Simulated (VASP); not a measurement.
# Si3Sn2 (P4/mbm) in VASP: single point with PBE

Aim: the single point of Si3Sn2 with PBE.

All numbers are computed with VASP 6.6.1; they aren't measurements. Logs are shortened: lines on timing, memory, paths and dates and some standing lists are left out, and cuts for length are marked.

**1. The cell of the first run**

The structure is tetragonal, space group P4/mbm (No. 127). The conventional cell has a = 8.076 Å, b = 8.076 Å, c = 3.261 Å, α = 90.00°, β = 90.00°, γ = 90.00°. Within 4.0 Å of Si (site symmetry 4/m) lie 4 Sn at 3.06 Å and 10 Si at 3.26 to 3.48 Å. Si (site symmetry m2m) has 6 Sn at 2.78 to 2.94 Å and 7 Si at 3.26 to 3.48 Å within 3.7 Å. Within 3.7 Å of Sn (site symmetry m2m) lie 8 Si at 2.78 to 3.06 Å and 3 Sn at 3.26 to 3.51 Å.

The cell was generated, and may not be a known phase.

**2. Single point, PBE**

Input file INCAR:

```
SYSTEM = Si3Sn2
  PREC = Accurate
  ENCUT = 500
  EDIFF = 1E-6
  ISMEAR = 0
  SIGMA = 0.2
  LREAL = .False.
  LASPH = .True.
  NELM = 120
  ALGO = Normal
  ISIF = 2
  LWAVE = .False.
  LCHARG = .True.
  GGA = PE
  LELF = .True.
  LVHAR = .True.
  NBANDS = 51
  GGA_COMPAT = .False.
```

Input file KPOINTS:

```
Automatic mesh
0
Gamma
  2 2 4
  0 0 0
```

Input file POSCAR:

```
Si3Sn2
1.0
    8.0759911091      0.0000000000      0.0000000000
    0.0000000000      8.0759911091      0.0000000000
    0.0000000000      0.0000000000      3.2609392960
Si Sn
6 4
Direct
    0.0000000000      0.0000000000      0.0000000000
    0.5000000000      0.5000000000      0.0000000000
    0.1489871660      0.6489871660      0.5000000000
    0.3510128340      0.1489871660      0.5000000000
    0.6489871660      0.8510128340      0.5000000000
    0.8510128340      0.3510128340      0.5000000000
    0.3463056792      0.8463056792      0.0000000000
    0.1536943208      0.3463056792      0.0000000000
    0.8463056792      0.6536943208      0.0000000000
    0.6536943208      0.1536943208      0.0000000000
```

Potentials or basis: VASP PAW PBE potentials, release 64 (Si, Sn_d).

The run is started by

```console
> cat potpaw_PBE.64/Si/POTCAR potpaw_PBE.64/Sn_d/POTCAR > POTCAR
> mpirun -np 1 vasp_std > vasp.out
```

OUTCAR:

```text
SYSTEM = Si3Sn2
   PREC = Accurate
   ENCUT = 500
   EDIFF = 1E-6
   ISMEAR = 0
   LREAL = .False.
   LASPH = .True.
   NELM = 120
   ISIF = 2
   GGA = PE

 ion  position               nearest neighbor table
   1  0.000  0.000  0.000-   7 3.06   8 3.06   9 3.06  10 3.06
   2  0.500  0.500  0.000-   7 3.06   8 3.06   9 3.06  10 3.06
   3  0.149  0.649  0.500-   7 2.78   7 2.78   9 2.94   8 2.94   8 2.94   9 2.94
   4  0.351  0.149  0.500-   8 2.78   8 2.78  10 2.94   7 2.94   7 2.94  10 2.94
   5  0.649  0.851  0.500-   9 2.78   9 2.78  10 2.94   7 2.94   7 2.94  10 2.94
   6  0.851  0.351  0.500-  10 2.78  10 2.78   8 2.94   8 2.94   9 2.94   9 2.94
   7  0.346  0.846  0.000-   3 2.78   3 2.78   5 2.94   4 2.94   4 2.94   5 2.94   1 3.06   2 3.06
                            10 3.51
   8  0.154  0.346  0.000-   4 2.78   4 2.78   6 2.94   3 2.94   3 2.94   6 2.94   1 3.06   2 3.06
                             9 3.51
   9  0.846  0.654  0.000-   5 2.78   5 2.78   6 2.94   3 2.94   3 2.94   6 2.94   1 3.06   2 3.06
                             8 3.51
  10  0.654  0.154  0.000-   6 2.78   6 2.78   4 2.94   4 2.94   5 2.94   5 2.94   1 3.06   2 3.06
                             7 3.51

  LATTYP: Found a simple tetragonal cell.
 ALAT       =     8.0759911091
 C/A-ratio  =     0.4037819324

  Lattice vectors:

 A1 = (   8.0759911091,   0.0000000000,   0.0000000000)
 A2 = (   0.0000000000,   8.0759911091,   0.0000000000)
 A3 = (   0.0000000000,   0.0000000000,   3.2609392960)

Analysis of symmetry for initial positions (statically):
=====================================================================
 Subroutine PRICEL returns:
 Original cell was already a primitive cell.

 Routine SETGRP: Setting up the symmetry group for a
 simple tetragonal supercell.

 Subroutine GETGRP returns: Found 16 space group operations
 (whereof  8 operations were pure point group operations)
 out of a pool of 16 trial point group operations.

The static configuration has the point symmetry C_4h.
 The point group associated with its full space group is D_4h.

Analysis of symmetry for dynamics (positions and initial velocities):
=====================================================================
 Subroutine PRICEL returns:
 Original cell was already a primitive cell.

 Routine SETGRP: Setting up the symmetry group for a
 simple tetragonal supercell.

 Subroutine GETGRP returns: Found 16 space group operations
 (whereof  8 operations were pure point group operations)
 out of a pool of 16 trial point group operations.

The dynamic configuration has the point symmetry C_4h.
 The point group associated with its full space group is D_4h.

 Subroutine INISYM returns: Found 16 space group operations
 (whereof  8 operations are pure point group operations),
 and found     1 'primitive' translations

----------------------------------------------------------------------------------------

                                     Primitive cell

  volume of cell :     212.6838

  direct lattice vectors                    reciprocal lattice vectors
     8.075991109  0.000000000  0.000000000     0.123823811  0.000000000  0.000000000
     0.000000000  8.075991109  0.000000000     0.000000000  0.123823811  0.000000000
     0.000000000  0.000000000  3.260939296     0.000000000  0.000000000  0.306660109

  length of vectors
     8.075991109  8.075991109  3.260939296     0.123823811  0.123823811  0.306660109

  position of ions in fractional coordinates (direct lattice)
     0.000000000  0.000000000  0.000000000
     0.500000000  0.500000000  0.000000000
     0.148987166  0.648987166  0.500000000
     0.351012834  0.148987166  0.500000000
     0.648987166  0.851012834  0.500000000
     0.851012834  0.351012834  0.500000000
     0.346305679  0.846305679  0.000000000
     0.153694321  0.346305679  0.000000000
     0.846305679  0.653694321  0.000000000
     0.653694321  0.153694321  0.000000000

  ion indices of the primitive-cell ions
   primitive index   ion index
                 1           1
                 2           2
                 3           3
                 4           4
                 5           5
                 6           6
                 7           7
                 8           8
                 9           9
                10          10

----------------------------------------------------------------------------------------

 KPOINTS: Automatic mesh

Automatic generation of k-mesh.
 Grid dimensions read from file:
 generate k-points for:    2    2    4

 Generating k-lattice:

  Cartesian coordinates                     Fractional coordinates (reciprocal lattice)
     0.061911906  0.000000000  0.000000000     0.500000000  0.000000000  0.000000000
     0.000000000  0.061911906  0.000000000     0.000000000  0.500000000  0.000000000
     0.000000000  0.000000000  0.076665027     0.000000000  0.000000000  0.250000000

  Length of vectors
     0.061911906  0.061911906  0.076665027

  Shift w.r.t. Gamma in fractional coordinates (k-lattice)
     0.000000000  0.000000000  0.000000000

 Subroutine IBZKPT returns following result:
 ===========================================

 Found      9 irreducible k-points:

 Following reciprocal coordinates:
            Coordinates               Weight
  0.000000  0.000000  0.000000      1.000000
  0.500000  0.000000  0.000000      2.000000
  0.500000  0.500000  0.000000      1.000000
  0.000000  0.000000  0.250000      2.000000
  0.500000  0.000000  0.250000      4.000000
  0.500000  0.500000  0.250000      2.000000
  0.000000  0.000000  0.500000      1.000000
  0.500000  0.000000  0.500000      2.000000
  0.500000  0.500000  0.500000      1.000000
   k-points           NKPTS =      9   k-points in BZ     NKDIM =      9   number of bands    NBANDS=     51
   number of dos      NEDOS =    301   number of ions     NIONS =     10
   total plane-waves  NPLWV =  86400
   dimension x,y,z NGX =    60 NGY =   60 NGZ =   24
   dimension x,y,z NGXF=   120 NGYF=  120 NGZF=   48
   ions per type =               6   4
   NGX,Y,Z   is equivalent  to a cutoff of  12.35, 12.35, 12.24 a.u.
   NGXF,Y,Z  is equivalent  to a cutoff of  24.70, 24.70, 24.47 a.u.
 SYSTEM =  Si3Sn2
   PREC   = accura    normal or accurate (medium, high low for compatibility)
   ISTART =      0    job   : 0-new  1-cont  2-samecut
   ICHARG =      2    charge: 1-file 2-atom 10-const
   ISPIN  =      1    spin polarized calculation?
   LNONCOLLINEAR =      F non collinear calculations
   LSORBIT =      F    spin-orbit coupling
   LASPH  =      T    aspherical Exc in radial PAW
   ENCUT  =  500.0 eV  36.75 Ry    6.06 a.u.  14.72 14.72  5.95*2*pi/ulx,y,z
   NELM   =    120;   NELMIN=  2; NELMDL= -5     # of ELM steps
   EDIFF  = 0.1E-05   stopping-criterion for ELM
   LREAL  =      F    real-space projection
   EDIFFG = 0.1E-04   stopping-criterion for IOM
   NSW    =      0    number of steps for IOM
   IBRION =     -1    ionic relax: 0-MD 1-quasi-New 2-CG
   NFREE  =      0    steps in history (QN), initial steepest desc. (CG)
   ISIF   =      2    stress and relaxation
   ISYM   =      2    0-nonsym 1-usesym 2-fastsym
   POTIM  = 0.5000    time-step for ionic-motion
   TEBEG  =    0.0;   TEEND  =   0.0 temperature during run
   PSTRESS=    0.0 pullay stress
   NELECT =      80.0000    total number of electrons
   NUPDOWN=      -1.0000    fix difference up-down
   EMIN   =  10.00;   EMAX   =-10.00  energy-range for DOS
   EFERMI =   0.00;   METHOD = LEGACY
   ISMEAR =     0;   SIGMA  =   0.20  broadening in eV -4-tet -1-fermi 0-gaus
   EFERMI_NEDOS =   21; number of points for ismear=-14 and -15
   IALGO  =     38    algorithm
   IMIX   =      4    mixing-type and parameters
     AMIX     =   0.40;   BMIX     =  1.00
     AMIX_MAG =   1.60;   BMIX_MAG =  1.00
  volume/ion in A,a.u.               =      21.27       143.53
  Fermi-wavevector in a.u.,A,eV,Ry     =   1.181753  2.233189 19.001081  1.396540
  Thomas-Fermi vector in A             =   2.318020
   LORBIT       =      0    0 simple, 1 ext, 2 COOP (PROOUT), +10 PAW based schemes
   GGA     = PE    functional components
   LHFCALC =     F    Hartree Fock is set to
   AEXX    =    0.0000 exact exchange contribution
   IVDW    =     0    specifies the selected vdW correction
   LEPSILON=     F    determine dielectric tensor
   LRPA    =     F    only Hartree local field effects (RPA)
 non-spin polarized calculation
 Gauss-broadening in eV      SIGMA  =   0.20
  energy-cutoff  :      500.00
  volume of cell :      212.68
 maximum number of plane-waves:      5448
 NGX is ok and might be reduce to    60

 number of electron      79.9999986 magnetization

 Free energy of the ion-electron system (eV)
  ---------------------------------------------------
  ext. energy  EPLUGINS =         0.00000000
  ---------------------------------------------------
  free energy    TOTEN  =       -41.98130677 eV

  energy without entropy =      -41.89135790  energy(sigma->0) =      -41.93633233

 E-fermi :   7.7540     XC(G=0): -10.4060

 val. band max:        7.7418242616   @ k =   0.0000   0.0000   0.5000
 cond. band min:       7.7839893156   @ k =   0.0000   0.0000   0.2500
 fundamental gap:      0.0421650539
 Fermi energy:         7.7540365847

 k-point     1 :       0.0000    0.0000    0.0000
  band No.  band energies     occupation
      1     -13.6209      2.00000
      2     -13.6132      2.00000
      3     -13.6044      2.00000
      4     -13.6044      2.00000
      5     -13.5077      2.00000
      6     -13.5025      2.00000
[... 43 lines left out ...]
     50      12.3907      0.00000
     51      12.4553      0.00000
[... 430 lines left out ...]
     50       9.5678      0.00000
     51      10.8947      0.00000

------------------------ aborting loop because EDIFF is reached ----------------------------------------

  FORCE on cell =-STRESS in cart. coord.  units (eV):
  Direction    XX          YY          ZZ          XY          YZ          ZX
  --------------------------------------------------------------------------------------
  -------------------------------------------------------------------------------------
  Total       -0.1085557     -0.1085557      0.1640369      0.0000000      0.0000000      0.0000000
  in kB       -0.8177656     -0.8177656      1.2357132      0.0000000      0.0000000      0.0000000
  external PRESSURE =      -0.1332727 kB  Pullay stress =       0.0000000 kB

 VOLUME and BASIS-vectors are now :
 -----------------------------------------------------------------------------
  energy-cutoff  :      500.00
  volume of cell :      212.68
      direct lattice vectors                 reciprocal lattice vectors
     8.075991109  0.000000000  0.000000000     0.123823811  0.000000000  0.000000000
     0.000000000  8.075991109  0.000000000     0.000000000  0.123823811  0.000000000
     0.000000000  0.000000000  3.260939296     0.000000000  0.000000000  0.306660109

 POSITION                                       TOTAL-FORCE (eV/Angst)
 -----------------------------------------------------------------------------------
      0.00000      0.00000      0.00000         0.000000      0.000000      0.000000
      4.03800      4.03800      0.00000         0.000000      0.000000      0.000000
      1.20322      5.24121      1.63047         0.007983      0.007983      0.000000
      2.83478      1.20322      1.63047        -0.007983      0.007983      0.000000
      5.24121      6.87277      1.63047         0.007983     -0.007983     -0.000000
      6.87277      2.83478      1.63047        -0.007983     -0.007983      0.000000
      2.79676      6.83476      0.00000        -0.076925     -0.076925      0.000000
      1.24123      2.79676      0.00000         0.076925     -0.076925     -0.000000
      6.83476      5.27923      0.00000        -0.076925      0.076925      0.000000
      5.27923      1.24123      0.00000         0.076925      0.076925      0.000000
 -----------------------------------------------------------------------------------
    total drift:                                0.000000     -0.000000     -0.000000

  FREE ENERGIE OF THE ION-ELECTRON SYSTEM (eV)
  ---------------------------------------------------
  free  energy   TOTEN  =       -41.9813067668 eV

  energy  without entropy=      -41.8913578973  energy(sigma->0) =      -41.93633233
```

Run time: 51 s. Hardware: 1 thread of Intel Xeon 8481C, shared host; peak memory 0.3 GiB.

What came out:

```
Free energy            : -41.9813 eV
Pressure               : 0.0 GPa
Largest force          : 0.109 eV/Å
Band gap on the k mesh : zero (bands 40 and 41 overlap by 3.75 eV)
```

Forces on the atoms (eV/Å):
```
Si   0.000  0.000  0.000
Si   0.000  0.000  0.000
Si   0.008  0.008  0.000
Si  -0.008  0.008  0.000
Si   0.008 -0.008  0.000
Si  -0.008 -0.008  0.000
Sn  -0.077 -0.077  0.000
Sn   0.077 -0.077  0.000
Sn  -0.077  0.077  0.000
Sn   0.077  0.077  0.000
```

Caveat: the k points lie up to 0.48 Å⁻¹ apart, too coarse for converged energies and pressures of a metal; spin-orbit coupling is left out, which moves the levels of the heavy elements.

The gap in the log of VASP goes by the Fermi energy; the results here count the filled bands.